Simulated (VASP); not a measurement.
# Ba3Be (Pm-3m) in VASP: single point with PBEsol

Aim: the single point of Ba3Be with PBEsol.

Program: VASP 6.6.1. These are calculated values, not measurements. Logs are shortened: lines on timing, memory, paths and dates and some standing lists are left out, and cuts for length are marked.

### 1 The cell of the first run

Symmetry: Pm-3m, No. 221, cubic system. The conventional cell has a = 5.397 Å, b = 5.397 Å, c = 5.397 Å, α = 90.00°, β = 90.00°, γ = 90.00°. Be (site symmetry m-3m) has 12 Ba at 3.82 Å within 5.0 Å. Within 5.0 Å of Ba (site symmetry 4/mmm) lie 4 Be at 3.82 Å and 8 Ba at 3.82 Å.

### 2 Single point, PBEsol

INCAR

```
SYSTEM = Ba3Be
ALGO = Normal
EDIFF = 1E-6
ENCUT = 600
GGA = PS
GGA_COMPAT = .False.
ISIF = 2
ISMEAR = 0
LASPH = .True.
LCHARG = .False.
LREAL = .False.
LWAVE = .False.
NBANDS = 24
NELM = 120
PREC = Accurate
SIGMA = 0.1
```

KPOINTS

```
k-points
0
Gamma
  3 3 3
  0 0 0
```

POSCAR

```
Ba3Be
1.0
    5.3971576750      0.0000000000      0.0000000000
    0.0000000000      5.3971576750      0.0000000000
    0.0000000000      0.0000000000      5.3971576750
Be Ba
1 3
Direct
    0.0000000000      0.0000000000      0.0000000000
    0.0000000000      0.5000000000      0.5000000000
    0.5000000000      0.0000000000      0.5000000000
    0.5000000000      0.5000000000      0.0000000000
```

Potentials or basis: VASP PAW PBE potentials, release 64 (Be, Ba_sv).

On the command line:

```sh
$ cat potpaw_PBE.64/Be/POTCAR potpaw_PBE.64/Ba_sv/POTCAR > POTCAR
$ mpirun -np 1 vasp_std > vasp.out
```

OUTCAR:

```text
SYSTEM = Ba3Be
   EDIFF = 1E-6
   ENCUT = 600
   GGA = PS
   ISIF = 2
   ISMEAR = 0
   LASPH = .True.
   LREAL = .False.
   NELM = 120
   PREC = Accurate

 ion  position               nearest neighbor table
   1  0.000  0.000  0.000-
   2  0.000  0.500  0.500-   3 3.82   4 3.82   4 3.82   3 3.82   3 3.82   4 3.82   4 3.82   3 3.82

   3  0.500  0.000  0.500-   2 3.82   4 3.82   4 3.82   2 3.82   4 3.82   4 3.82   2 3.82   2 3.82

   4  0.500  0.500  0.000-   2 3.82   3 3.82   2 3.82   3 3.82   3 3.82   3 3.82   2 3.82   2 3.82

  LATTYP: Found a simple cubic cell.
 ALAT       =     5.3971576750

  Lattice vectors:

 A1 = (   5.3971576750,   0.0000000000,   0.0000000000)
 A2 = (   0.0000000000,   5.3971576750,   0.0000000000)
 A3 = (   0.0000000000,   0.0000000000,   5.3971576750)

Analysis of symmetry for initial positions (statically):
=====================================================================
 Subroutine PRICEL returns:
 Original cell was already a primitive cell.

 Routine SETGRP: Setting up the symmetry group for a
 simple cubic supercell.

 Subroutine GETGRP returns: Found 48 space group operations
 (whereof 48 operations were pure point group operations)
 out of a pool of 48 trial point group operations.

The static configuration has the point symmetry O_h .

Analysis of symmetry for dynamics (positions and initial velocities):
=====================================================================
 Subroutine PRICEL returns:
 Original cell was already a primitive cell.

 Routine SETGRP: Setting up the symmetry group for a
 simple cubic supercell.

 Subroutine GETGRP returns: Found 48 space group operations
 (whereof 48 operations were pure point group operations)
 out of a pool of 48 trial point group operations.

The dynamic configuration has the point symmetry O_h .

 Subroutine INISYM returns: Found 48 space group operations
 (whereof 48 operations are pure point group operations),
 and found     1 'primitive' translations

----------------------------------------------------------------------------------------

                                     Primitive cell

  volume of cell :     157.2155

  direct lattice vectors                    reciprocal lattice vectors
[... 65 lines left out ...]
   LNONCOLLINEAR =      F non collinear calculations
   LSORBIT =      F    spin-orbit coupling
   LASPH  =      T    aspherical Exc in radial PAW
   ENCUT  =  600.0 eV  44.10 Ry    6.64 a.u.  10.78 10.78 10.78*2*pi/ulx,y,z
   NELM   =    120;   NELMIN=  2; NELMDL= -5     # of ELM steps
   EDIFF  = 0.1E-05   stopping-criterion for ELM
   LREAL  =      F    real-space projection
   EDIFFG = 0.1E-04   stopping-criterion for IOM
   NSW    =      0    number of steps for IOM
   IBRION =     -1    ionic relax: 0-MD 1-quasi-New 2-CG
   NFREE  =      0    steps in history (QN), initial steepest desc. (CG)
   ISIF   =      2    stress and relaxation
   ISYM   =      2    0-nonsym 1-usesym 2-fastsym
   POTIM  = 0.5000    time-step for ionic-motion
   TEBEG  =    0.0;   TEEND  =   0.0 temperature during run
   PSTRESS=    0.0 pullay stress
   NELECT =      32.0000    total number of electrons
   NUPDOWN=      -1.0000    fix difference up-down
   EMIN   =  10.00;   EMAX   =-10.00  energy-range for DOS
   EFERMI =   0.00;   METHOD = LEGACY
   ISMEAR =     0;   SIGMA  =   0.10  broadening in eV -4-tet -1-fermi 0-gaus
   EFERMI_NEDOS =   21; number of points for ismear=-14 and -15
   IALGO  =     38    algorithm
   IMIX   =      4    mixing-type and parameters
     AMIX     =   0.40;   BMIX     =  1.00
     AMIX_MAG =   1.60;   BMIX_MAG =  1.00
  volume/ion in A,a.u.               =      39.30       265.24
  Fermi-wavevector in a.u.,A,eV,Ry     =   0.963000  1.819807 12.617627  0.927369
  Thomas-Fermi vector in A             =   2.092508
   LORBIT       =      0    0 simple, 1 ext, 2 COOP (PROOUT), +10 PAW based schemes
   GGA     = PS    functional components
   LHFCALC =     F    Hartree Fock is set to
   AEXX    =    0.0000 exact exchange contribution
   IVDW    =     0    specifies the selected vdW correction
   LEPSILON=     F    determine dielectric tensor
   LRPA    =     F    only Hartree local field effects (RPA)
 non-spin polarized calculation
 Gauss-broadening in eV      SIGMA  =   0.10
  energy-cutoff  :      600.00
  volume of cell :      157.22
 maximum number of plane-waves:      5257
 NGX is ok and might be reduce to    48

 number of electron      32.0000003 magnetization

 Free energy of the ion-electron system (eV)
  ---------------------------------------------------
  ext. energy  EPLUGINS =         0.00000000
  ---------------------------------------------------
  free energy    TOTEN  =        -8.33813698 eV

  energy without entropy =       -8.29338480  energy(sigma->0) =       -8.31576089

 E-fermi :   2.4129     XC(G=0):  -8.5215

 val. band max:        2.3699965768   @ k =   0.0000   0.0000   0.0000
 cond. band min:       2.4161362361   @ k =   0.3333   0.3333   0.3333
 fundamental gap:      0.0461396593
 Fermi energy:         2.4129079925

 k-point     1 :       0.0000    0.0000    0.0000
  band No.  band energies     occupation
      1     -26.1248      2.00000
      2     -25.8565      2.00000
      3     -25.8565      2.00000
      4     -11.8415      2.00000
      5     -11.8415      2.00000
      6     -11.8415      2.00000
[... 97 lines left out ...]
     23       5.2919      0.00000
     24       5.9176      0.00000

------------------------ aborting loop because EDIFF is reached ----------------------------------------

  FORCE on cell =-STRESS in cart. coord.  units (eV):
  Direction    XX          YY          ZZ          XY          YZ          ZX
  --------------------------------------------------------------------------------------
  -------------------------------------------------------------------------------------
  Total        0.2909483      0.2909483      0.2909483      0.0000000     -0.0000000      0.0000000
  in kB        2.9650441      2.9650441      2.9650441      0.0000000     -0.0000000      0.0000000
  external PRESSURE =       2.9650441 kB  Pullay stress =       0.0000000 kB

 VOLUME and BASIS-vectors are now :
 -----------------------------------------------------------------------------
  energy-cutoff  :      600.00
  volume of cell :      157.22
      direct lattice vectors                 reciprocal lattice vectors
     5.397157675  0.000000000  0.000000000     0.185282710  0.000000000  0.000000000
     0.000000000  5.397157675  0.000000000     0.000000000  0.185282710  0.000000000
     0.000000000  0.000000000  5.397157675     0.000000000  0.000000000  0.185282710

 POSITION                                       TOTAL-FORCE (eV/Angst)
 -----------------------------------------------------------------------------------
      0.00000      0.00000      0.00000         0.000000      0.000000      0.000000
      0.00000      2.69858      2.69858         0.000000      0.000000      0.000000
      2.69858      0.00000      2.69858         0.000000      0.000000      0.000000
      2.69858      2.69858      0.00000         0.000000      0.000000      0.000000
 -----------------------------------------------------------------------------------
    total drift:                                0.000000     -0.000000     -0.000000

  FREE ENERGIE OF THE ION-ELECTRON SYSTEM (eV)
  ---------------------------------------------------
  free  energy   TOTEN  =        -8.3381369788 eV

  energy  without entropy=       -8.2933848046  energy(sigma->0) =       -8.31576089
```

It took 19 s on 1 thread of Intel Xeon 8481C, shared host; peak memory 0.31 GiB.

Results:

```
Free energy            : -8.3381 eV
Pressure               : 0.3 GPa
Band gap on the k mesh : zero (bands 16 and 17 overlap by 0.32 eV)
```

Levels at points of the mesh, in eV from the Fermi level:
| k point | band 14 | band 15 | band 16 | band 17 | band 18 | band 19 |
| --- | --- | --- | --- | --- | --- | --- |
| (0.00, 0.00, 0.00) | -1.97 | -0.16 | -0.16 | -0.04 | -0.04 | -0.04 |

Caveat: the k points lie up to 0.39 Å⁻¹ apart; the PAW data sets were made with another functional, which shifts forces and pressure a little; spin-orbit coupling is left out, which moves the levels of the heavy elements.

The gap in the log of VASP goes by the Fermi energy; the results here count the filled bands.